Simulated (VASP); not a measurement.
# CoO (I4mm) in VASP: a series of runs, part 2 of 2

VASP 6.6.1.

## 3. Single point, PBEsol, collinear spin, ferromagnetic start (atoms displaced along a vibrational mode)

File INCAR:

```
PREC = Accurate
ENCUT = 600
EDIFF = 1E-6
ISMEAR = 0
SIGMA = 0.15
LREAL = False
LASPH = True
NELM = 200
ALGO = Normal
ISIF = 2
LWAVE = False
LCHARG = True
ISPIN = 2
MAGMOM = 2.57 0.32
LORBIT = 11
LMAXMIX = 4
GGA = PS
LELF = True
LVHAR = True
NBANDS = 18
GGA_COMPAT = False
```

File KPOINTS:

```
Automatic mesh
0
Gamma
  18 18 18
```

File POSCAR:

```
CoO
1.0
    0.0000000000      2.0835908763      2.0835908763
    2.0835908763      0.0000000000      2.0835908763
    2.0835908763      2.0835908763      0.0000000000
Co O
1 1
Direct
    0.0322474676      0.0322474676     -0.0322474676
    0.3812146843      0.3812146843      0.6187853157
```

Potentials or basis: VASP PAW PBE potentials, release 64 (Co, O).

Command:

```console
cat potpaw_PBE.64/Co/POTCAR potpaw_PBE.64/O/POTCAR > POTCAR
mpirun -np 1 vasp_std > vasp.out
```

OUTCAR:

```text
PREC = Accurate
   ENCUT = 600
   EDIFF = 1E-6
   ISMEAR = 0
   LREAL = False
   LASPH = True
   NELM = 200
   ISIF = 2
   ISPIN = 2
   LORBIT = 11
   GGA = PS

 ion  position               nearest neighbor table
   1  0.032  0.032  0.968-   2 1.45   2 2.18   2 2.18   2 2.18   2 2.18
   2  0.381  0.381  0.619-   1 1.45   1 2.18   1 2.18   1 2.18   1 2.18

  LATTYP: Found a face centered cubic cell.
 ALAT       =     4.1671817526

  Lattice vectors:

 A1 = (   0.0000000000,   2.0835908763,   2.0835908763)
 A2 = (   2.0835908763,   0.0000000000,   2.0835908763)
 A3 = (   2.0835908763,   2.0835908763,   0.0000000000)

Analysis of symmetry for initial positions (statically):
=====================================================================
 Subroutine PRICEL returns:
 Original cell was already a primitive cell.

 Routine SETGRP: Setting up the symmetry group for a
 face centered cubic supercell.

 Subroutine GETGRP returns: Found  8 space group operations
 (whereof  8 operations were pure point group operations)
 out of a pool of 48 trial point group operations.

The static configuration has the point symmetry C_4v.

Analysis of symmetry for dynamics (positions and initial velocities):
=====================================================================
 Subroutine PRICEL returns:
 Original cell was already a primitive cell.

 Routine SETGRP: Setting up the symmetry group for a
 face centered cubic supercell.

 Subroutine GETGRP returns: Found  8 space group operations
 (whereof  8 operations were pure point group operations)
 out of a pool of 48 trial point group operations.

The dynamic configuration has the point symmetry C_4v.

Analysis of structural, dynamic, and magnetic symmetry:
=====================================================================
 Subroutine PRICEL returns:
 Original cell was already a primitive cell.

 Routine SETGRP: Setting up the symmetry group for a
 face centered cubic supercell.
[... 149 lines left out ...]
  ext. energy  EPLUGINS =         0.00000000
  ---------------------------------------------------
  free energy    TOTEN  =       -11.60382559 eV

  energy without entropy =      -11.58395360  energy(sigma->0) =      -11.59388959

 E-fermi :   9.1419     XC(G=0): -12.9233

 val. band max:        9.1385979209   @ k =   0.1667  -0.3889   0.4444
 cond. band min:       9.1439566100   @ k =   0.5000   0.2778   0.0556
 fundamental gap:      0.0053586891
 Fermi energy:         9.1418976138

 spin component 1

 k-point     1 :       0.0000    0.0000    0.0000
  band No.  band energies     occupation
      1     -13.0335      1.00000
      2       1.1929      1.00000
      3       2.3004      1.00000
      4       2.3004      1.00000
      5       7.4890      1.00000
      6       7.8948      1.00000
[... 493 lines left out ...]
     17      36.8932      0.00000
     18      40.4611      0.00000

 [... further k-points ...]

 spin component 2

 k-point     1 :       0.0000    0.0000    0.0000
  band No.  band energies     occupation
      1     -13.0334      1.00000
      2       1.1930      1.00000
      3       2.3007      1.00000
      4       2.3007      1.00000
      5       7.4894      1.00000
      6       7.8954      1.00000
[... 493 lines left out ...]
     17      36.8933      0.00000
     18      40.4612      0.00000

 [... further k-points ...]

------------------------ aborting loop because EDIFF is reached ----------------------------------------

  FORCE on cell =-STRESS in cart. coord.  units (eV):
  Direction    XX          YY          ZZ          XY          YZ          ZX
  --------------------------------------------------------------------------------------
  -------------------------------------------------------------------------------------
  Total       -0.5353471     -0.5353471     21.8192266      0.0000000      0.0000000      0.0000000
  in kB      -47.4109570    -47.4109570   1932.3357941      0.0000000      0.0000000      0.0000000
  external PRESSURE =     612.5046267 kB  Pullay stress =       0.0000000 kB

 VOLUME and BASIS-vectors are now :
 -----------------------------------------------------------------------------
  energy-cutoff  :      600.00
  volume of cell :       18.09
      direct lattice vectors                 reciprocal lattice vectors
     0.000000000  2.083590876  2.083590876    -0.239970335  0.239970335  0.239970335
     2.083590876  0.000000000  2.083590876     0.239970335 -0.239970335  0.239970335
     2.083590876  2.083590876  0.000000000     0.239970335  0.239970335 -0.239970335

 POSITION                                       TOTAL-FORCE (eV/Angst)
 -----------------------------------------------------------------------------------
      2.08359      2.08359      0.13438         0.000000      0.000000    -14.384028
      2.08359      2.08359      1.58859         0.000000      0.000000     14.384028
 -----------------------------------------------------------------------------------
    total drift:                                0.000001      0.000001     -0.000138

  FREE ENERGIE OF THE ION-ELECTRON SYSTEM (eV)
  ---------------------------------------------------
  free  energy   TOTEN  =       -11.6038255865 eV

  energy  without entropy=      -11.5839536004  energy(sigma->0) =      -11.59388959

 total charge

# of ion       s       p       d       tot
------------------------------------------
    1        0.485   0.627   7.741   8.853
    2        1.604   3.433   0.000   5.037
--------------------------------------------------
tot          2.089   4.059   7.741  13.890

 magnetization (x)

# of ion       s       p       d       tot
------------------------------------------
    1       -0.000   0.000   0.000   0.000
    2        0.000   0.000   0.000   0.000
--------------------------------------------------
tot          0.000   0.000   0.000   0.000
```

stdout:

```text
POSCAR found type information on POSCAR CoO
 POSCAR found :  2 types and       2 ions
 scaLAPACK will be used
 -----------------------------------------------------------------------------
|                                                                             |
|                                                                             |
|     You enforced a specific xc type in the INCAR file but a different       |
|     I HOPE YOU KNOW WHAT YOU ARE DOING!                                     |
|                                                                             |
 -----------------------------------------------------------------------------

 LDA part: xc-table for (Slater+PW92), standard interpolation
 POSCAR, INCAR and KPOINTS ok, starting setup
 FFT: planning ... GRIDC
 FFT: planning ... GRID_SOFT
 FFT: planning ... GRID
 WAVECAR not read
 entering main loop
```

Wall time 11 min (1 thread of Oxide Virtual Turin-like, shared host); peak memory 0.36 GiB.

What came out:

```
Free energy                                           : -11.6038 eV
Pressure                                              : 61.3 GPa
Largest force                                         : 14.384 eV/Å
Net moment                                            : 0.00 μB per cell
Valence electrons inside the program's atomic spheres : Co 8.85; O 5.04
```

Forces on the atoms (eV/Å):
```
Co    0.000   0.000 -14.384
O     0.000   0.000  14.384
```

Stress tensor (GPa, compression positive):
```
 -4.74   0.00   0.00
  0.00  -4.74   0.00
  0.00   0.00 193.23
```

Caveat: the cell differs from its parent crystal (atoms displaced along a vibrational mode); the stress differs along the axes, from -5 to 193 GPa; the moments typed at the start vanished in this run; the PAW data sets were made with another functional, which shifts forces and pressure a little; semilocal functionals often make such compounds metallic where correlation or magnetic order opens a gap, which also shifts bond lengths.
